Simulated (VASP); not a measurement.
# KPrI4 (Amm2) in VASP: single point with PBE

Aim: the single point of KPrI4 with PBE.

Program: VASP 6.6.1. These are calculated values, not measurements. Logs are shortened: lines on timing, memory, paths and dates and some standing lists are left out, and cuts for length are marked.

**1. The cell of the first run**

The structure is orthorhombic, space group Amm2 (No. 38). Conventional cell: a = 9.918 Å, b = 9.522 Å, c = 7.858 Å, α = 90.00°, β = 90.00°, γ = 90.00°. Within 4.5 Å of K (site symmetry mm2) lie 2 I at 3.43 Å. Pr (site symmetry mm2) has 6 I at 3.08 to 3.19 Å within 4.1 Å. I (site symmetry m) has 1 Pr at 3.08 Å and 1 K at 3.43 Å and 3 I at 3.91 to 4.21 Å within 4.3 Å. I (site symmetry m) has 2 Pr at 3.18 to 3.19 Å and 5 I at 3.77 to 4.21 Å within 4.3 Å.

The cell was generated, and may not be a known phase.

**2. Single point, PBE**

INCAR

```
SYSTEM = KPrI4
ALGO = Normal
EDIFF = 1E-6
ENCUT = 500
GGA = PE
GGA_COMPAT = .False.
ISIF = 2
ISMEAR = 0
LASPH = .True.
LCHARG = .False.
LMAXMIX = 6
LREAL = .False.
LWAVE = .False.
NBANDS = 33
NELM = 200
PREC = Accurate
SIGMA = 0.15
```

KPOINTS

```
k-points
0
Gamma
  2 2 2
  0 0 0
```

POSCAR

```
KPrI4
1.0
    9.9176777508      0.0000000000      0.0000000000
    0.0000000000      4.7607609135      3.9290105505
    0.0000000000     -4.7607609135      3.9290105505
K Pr I
1 1 4
Direct
    0.5000000000      0.7260575783      0.7260575783
    0.0000000000      0.4524842952      0.4524842952
    0.6971230544      0.3673305088      0.3673305088
    0.3028769456      0.3673305088      0.3673305088
    0.0000000000      0.5810780110     -0.0225490721
    0.0000000000     -0.0225490721      0.5810780110
```

Potentials or basis: VASP PAW PBE potentials, release 64 (K_sv, Pr_3, I), 4f in core.

Started as:

```bash
cat potpaw_PBE.64/K_sv/POTCAR potpaw_PBE.64/Pr_3/POTCAR potpaw_PBE.64/I/POTCAR > POTCAR
mpirun -np 1 vasp_std > vasp.out
```

OUTCAR:

```text
SYSTEM = KPrI4
   EDIFF = 1E-6
   ENCUT = 500
   GGA = PE
   ISIF = 2
   ISMEAR = 0
   LASPH = .True.
   LREAL = .False.
   NELM = 200
   PREC = Accurate

 ion  position               nearest neighbor table
   1  0.500  0.726  0.726-   3 3.43   4 3.43
   2  0.000  0.452  0.452-   3 3.08   4 3.08   5 3.18   6 3.18   6 3.19   5 3.19
   3  0.697  0.367  0.367-   2 3.08   1 3.43
   4  0.303  0.367  0.367-   2 3.08   1 3.43
   5  0.000  0.581  0.977-   2 3.18   2 3.19
   6  0.000  0.977  0.581-   2 3.18   2 3.19

  LATTYP: Found a base centered orthorhombic cell.
 ALAT       =     7.8580211010
 B/A-ratio  =     1.2116946117
 C/A-ratio  =     1.2621088215

  Lattice vectors:

 A1 = (   0.0000000000,   4.7607609135,   3.9290105505)
 A2 = (   0.0000000000,  -4.7607609135,   3.9290105505)
 A3 = (   9.9176777508,   0.0000000000,   0.0000000000)

Analysis of symmetry for initial positions (statically):
=====================================================================
 Subroutine PRICEL returns:
 Original cell was already a primitive cell.

 Routine SETGRP: Setting up the symmetry group for a
 base centered orthorhombic supercell.

 Subroutine GETGRP returns: Found  4 space group operations
 (whereof  4 operations were pure point group operations)
 out of a pool of  8 trial point group operations.

The static configuration has the point symmetry C_2v.

Analysis of symmetry for dynamics (positions and initial velocities):
=====================================================================
 Subroutine PRICEL returns:
 Original cell was already a primitive cell.

 Routine SETGRP: Setting up the symmetry group for a
 base centered orthorhombic supercell.

 Subroutine GETGRP returns: Found  4 space group operations
 (whereof  4 operations were pure point group operations)
 out of a pool of  8 trial point group operations.

The dynamic configuration has the point symmetry C_2v.

 Subroutine INISYM returns: Found  4 space group operations
 (whereof  4 operations are pure point group operations),
 and found     1 'primitive' translations

----------------------------------------------------------------------------------------

                                     Primitive cell

  volume of cell :     371.0219

  direct lattice vectors                    reciprocal lattice vectors
     9.917677751  0.000000000  0.000000000     0.100830056  0.000000000  0.000000000
     0.000000000  4.760760914  3.929010551     0.000000000  0.105025228  0.127258503
     0.000000000 -4.760760914  3.929010551     0.000000000 -0.105025228  0.127258503

  length of vectors
     9.917677751  6.172679190  6.172679190     0.100830056  0.165000076  0.165000076

  position of ions in fractional coordinates (direct lattice)
     0.500000000  0.726057578  0.726057578
     0.000000000  0.452484295  0.452484295
     0.697123054  0.367330509  0.367330509
     0.302876946  0.367330509  0.367330509
     0.000000000  0.581078011  0.977450928
     0.000000000  0.977450928  0.581078011

  ion indices of the primitive-cell ions
   primitive index   ion index
                 1           1
                 2           2
                 3           3
                 4           4
                 5           5
                 6           6

----------------------------------------------------------------------------------------

 KPOINTS: k-points

Automatic generation of k-mesh.
 Grid dimensions read from file:
 generate k-points for:    2    2    2

 Generating k-lattice:

  Cartesian coordinates                     Fractional coordinates (reciprocal lattice)
     0.050415028  0.000000000  0.000000000     0.500000000  0.000000000  0.000000000
     0.000000000  0.052512614  0.063629251     0.000000000  0.500000000  0.000000000
     0.000000000 -0.052512614  0.063629251     0.000000000  0.000000000  0.500000000

  Length of vectors
     0.050415028  0.082500038  0.082500038

  Shift w.r.t. Gamma in fractional coordinates (k-lattice)
     0.000000000  0.000000000  0.000000000

 Subroutine IBZKPT returns following result:
 ===========================================

 Found      6 irreducible k-points:

 Following reciprocal coordinates:
            Coordinates               Weight
  0.000000  0.000000  0.000000      1.000000
  0.500000  0.000000  0.000000      1.000000
  0.000000  0.500000 -0.000000      2.000000
  0.500000  0.500000 -0.000000      2.000000
  0.000000  0.500000  0.500000      1.000000
  0.500000  0.500000  0.500000      1.000000
   k-points           NKPTS =      6   k-points in BZ     NKDIM =      6   number of bands    NBANDS=     33
   number of dos      NEDOS =    301   number of ions     NIONS =      6
   total plane-waves  NPLWV = 165888
   dimension x,y,z NGX =    72 NGY =   48 NGZ =   48
   dimension x,y,z NGXF=   144 NGYF=   96 NGZF=   96
   ions per type =               1   1   4
   NGX,Y,Z   is equivalent  to a cutoff of  12.07, 12.93, 12.93 a.u.
   NGXF,Y,Z  is equivalent  to a cutoff of  24.14, 25.86, 25.86 a.u.
 SYSTEM =  KPrI4
   PREC   = accura    normal or accurate (medium, high low for compatibility)
   ISTART =      0    job   : 0-new  1-cont  2-samecut
   ICHARG =      2    charge: 1-file 2-atom 10-const
   ISPIN  =      1    spin polarized calculation?
   LNONCOLLINEAR =      F non collinear calculations
   LSORBIT =      F    spin-orbit coupling
   LASPH  =      T    aspherical Exc in radial PAW
   ENCUT  =  500.0 eV  36.75 Ry    6.06 a.u.  18.08 11.25 11.25*2*pi/ulx,y,z
   NELM   =    200;   NELMIN=  2; NELMDL= -5     # of ELM steps
   EDIFF  = 0.1E-05   stopping-criterion for ELM
   LREAL  =      F    real-space projection
   EDIFFG = 0.1E-04   stopping-criterion for IOM
   NSW    =      0    number of steps for IOM
   IBRION =     -1    ionic relax: 0-MD 1-quasi-New 2-CG
   NFREE  =      0    steps in history (QN), initial steepest desc. (CG)
   ISIF   =      2    stress and relaxation
   ISYM   =      2    0-nonsym 1-usesym 2-fastsym
   POTIM  = 0.5000    time-step for ionic-motion
   TEBEG  =    0.0;   TEEND  =   0.0 temperature during run
   PSTRESS=    0.0 pullay stress
   NELECT =      48.0000    total number of electrons
   NUPDOWN=      -1.0000    fix difference up-down
   EMIN   =  10.00;   EMAX   =-10.00  energy-range for DOS
   EFERMI =   0.00;   METHOD = LEGACY
   ISMEAR =     0;   SIGMA  =   0.15  broadening in eV -4-tet -1-fermi 0-gaus
   EFERMI_NEDOS =   21; number of points for ismear=-14 and -15
   IALGO  =     38    algorithm
   IMIX   =      4    mixing-type and parameters
     AMIX     =   0.40;   BMIX     =  1.00
     AMIX_MAG =   1.60;   BMIX_MAG =  1.00
  volume/ion in A,a.u.               =      61.84       417.30
  Fermi-wavevector in a.u.,A,eV,Ry     =   0.827984  1.564663  9.327581  0.685558
  Thomas-Fermi vector in A             =   1.940282
   LORBIT       =      0    0 simple, 1 ext, 2 COOP (PROOUT), +10 PAW based schemes
   GGA     = PE    functional components
   LHFCALC =     F    Hartree Fock is set to
   AEXX    =    0.0000 exact exchange contribution
   IVDW    =     0    specifies the selected vdW correction
   LEPSILON=     F    determine dielectric tensor
   LRPA    =     F    only Hartree local field effects (RPA)
 non-spin polarized calculation
 Gauss-broadening in eV      SIGMA  =   0.15
  energy-cutoff  :      500.00
  volume of cell :      371.02
 maximum number of plane-waves:      9468
   NGX = 37   NGY = 23   NGZ = 23

 number of electron      48.0000001 magnetization

 Free energy of the ion-electron system (eV)
  ---------------------------------------------------
  ext. energy  EPLUGINS =         0.00000000
  ---------------------------------------------------
  free energy    TOTEN  =       -19.67054436 eV

  energy without entropy =      -19.67054436  energy(sigma->0) =      -19.67054436

 E-fermi :   0.4478     XC(G=0):  -6.1365

 val. band max:       -0.3274125902   @ k =   0.5000   0.5000   0.5000
 cond. band min:       2.1984101697   @ k =   0.5000   0.0000   0.0000
 fundamental gap:      2.5258227599
 Fermi energy:         0.4477740644

 k-point     1 :       0.0000    0.0000    0.0000
  band No.  band energies     occupation
      1     -36.6612      2.00000
      2     -30.9023      2.00000
      3     -18.6314      2.00000
      4     -18.5951      2.00000
      5     -18.5841      2.00000
      6     -14.3938      2.00000
[... 25 lines left out ...]
     32       4.9050      0.00000
     33       4.9206      0.00000

 k-point     2 :       0.5000    0.0000    0.0000
  band No.  band energies     occupation
      1     -36.6612      2.00000
      2     -30.9023      2.00000
      3     -18.6314      2.00000
      4     -18.5951      2.00000
      5     -18.5841      2.00000
      6     -14.3938      2.00000
[... 25 lines left out ...]
     32       4.8406      0.00000
     33       5.6147      0.00000

 k-point     3 :       0.0000    0.5000   -0.0000
  band No.  band energies     occupation
      1     -36.6611      2.00000
      2     -30.9023      2.00000
      3     -18.6460      2.00000
      4     -18.6051      2.00000
      5     -18.5836      2.00000
      6     -14.3945      2.00000
[... 25 lines left out ...]
     32       5.0989      0.00000
     33       5.1744      0.00000

 k-point     4 :       0.5000    0.5000   -0.0000
  band No.  band energies     occupation
      1     -36.6611      2.00000
      2     -30.9023      2.00000
      3     -18.6460      2.00000
      4     -18.6051      2.00000
      5     -18.5836      2.00000
      6     -14.3945      2.00000
[... 25 lines left out ...]
     32       5.0214      0.00000
     33       5.2027      0.00000

 k-point     5 :       0.0000    0.5000    0.5000
  band No.  band energies     occupation
      1     -36.6611      2.00000
      2     -30.9023      2.00000
      3     -18.6505      2.00000
      4     -18.6249      2.00000
      5     -18.5830      2.00000
      6     -14.3951      2.00000
[... 25 lines left out ...]
     32       5.0607      0.00000
     33       5.2228      0.00000

 k-point     6 :       0.5000    0.5000    0.5000
  band No.  band energies     occupation
      1     -36.6611      2.00000
      2     -30.9023      2.00000
      3     -18.6505      2.00000
      4     -18.6249      2.00000
      5     -18.5831      2.00000
      6     -14.3951      2.00000
[... 25 lines left out ...]
     32       5.0045      0.00000
     33       5.2817      0.00000

------------------------ aborting loop because EDIFF is reached ----------------------------------------

  FORCE on cell =-STRESS in cart. coord.  units (eV):
  Direction    XX          YY          ZZ          XY          YZ          ZX
  --------------------------------------------------------------------------------------
  -------------------------------------------------------------------------------------
  Total        1.1979313      0.1439977      0.3106185      0.0000000      0.0000000      0.0000000
  in kB        5.1730056      0.6218228      1.3413384      0.0000000      0.0000000      0.0000000
  external PRESSURE =       2.3787223 kB  Pullay stress =       0.0000000 kB

 VOLUME and BASIS-vectors are now :
 -----------------------------------------------------------------------------
  energy-cutoff  :      500.00
  volume of cell :      371.02
      direct lattice vectors                 reciprocal lattice vectors
     9.917677751  0.000000000  0.000000000     0.100830056  0.000000000  0.000000000
     0.000000000  4.760760914  3.929010551     0.000000000  0.105025228  0.127258503
     0.000000000 -4.760760914  3.929010551     0.000000000 -0.105025228  0.127258503

 POSITION                                       TOTAL-FORCE (eV/Angst)
 -----------------------------------------------------------------------------------
      4.95884      0.00000      5.70538         0.000000      0.000000      0.037293
      0.00000      0.00000      3.55563         0.000000      0.000000      0.007206
      6.91384      0.00000      2.88649        -0.032648      0.000000     -0.027295
      3.00384      0.00000      2.88649         0.032648      0.000000     -0.027295
      0.00000     -1.88704      6.12348         0.000000     -0.007380      0.005046
      0.00000      1.88704      6.12348         0.000000      0.007380      0.005046
 -----------------------------------------------------------------------------------
    total drift:                               -0.000000     -0.000000      0.000454

  FREE ENERGIE OF THE ION-ELECTRON SYSTEM (eV)
  ---------------------------------------------------
  free  energy   TOTEN  =       -19.6705443602 eV

  energy  without entropy=      -19.6705443602  energy(sigma->0) =      -19.67054436
```

It took 77 s on 1 thread of Intel Xeon 6975P-C (Granite Rapids), shared host; peak memory 0.45 GiB.

What came out:

* Free energy: -19.6705 eV
* Pressure: 0.2 GPa
* Largest force: 0.043 eV/Å
* Band gap on the k mesh: 2.53 eV (least direct gap 2.94 eV)

Forces in eV/Å, atoms in the order of the input:
```
K    0.000  0.000  0.037
Pr   0.000  0.000  0.007
I   -0.033  0.000 -0.027
I    0.033  0.000 -0.027
I    0.000 -0.007  0.005
I    0.000  0.007  0.005
```

Stress tensor (GPa, compression positive):
```
0.52 0.00 0.00
0.00 0.06 0.00
0.00 0.00 0.13
```

Levels at points of the mesh, in eV from the valence-band top:
| k point | band 20 | band 21 | band 22 | band 23 | band 24 | band 25 | band 26 | band 27 | band 28 | band 29 |
| --- | --- | --- | --- | --- | --- | --- | --- | --- | --- | --- |
| (0.00, 0.00, 0.00) | -1.28 | -0.62 | -0.61 | -0.60 | -0.52 | 2.65 | 2.82 | 2.95 | 3.11 | 3.69 |
| (0.50, 0.00, 0.00) | -1.16 | -1.10 | -0.60 | -0.59 | -0.50 | 2.53 | 2.70 | 3.13 | 3.21 | 3.72 |
| (0.00, 0.50, 0.00) | -1.14 | -1.12 | -0.63 | -0.55 | -0.48 | 2.72 | 2.92 | 3.44 | 3.62 | 3.99 |
| (0.50, 0.50, 0.00) | -1.24 | -0.97 | -0.90 | -0.74 | -0.49 | 2.55 | 2.94 | 3.14 | 3.66 | 4.26 |
| (0.00, 0.50, 0.50) | -1.23 | -0.93 | -0.61 | -0.42 | -0.01 | 2.94 | 3.26 | 3.42 | 3.85 | 4.28 |
| (0.50, 0.50, 0.50) | -1.07 | -0.98 | -0.94 | -0.61 | 0.00 | 2.94 | 3.08 | 3.26 | 3.97 | 4.47 |

Caveat: the k points lie up to 0.52 Å⁻¹ apart; spin-orbit coupling is left out, which moves the levels of the heavy elements; the 4f electrons are frozen in the core, so they carry no moment and show no levels.
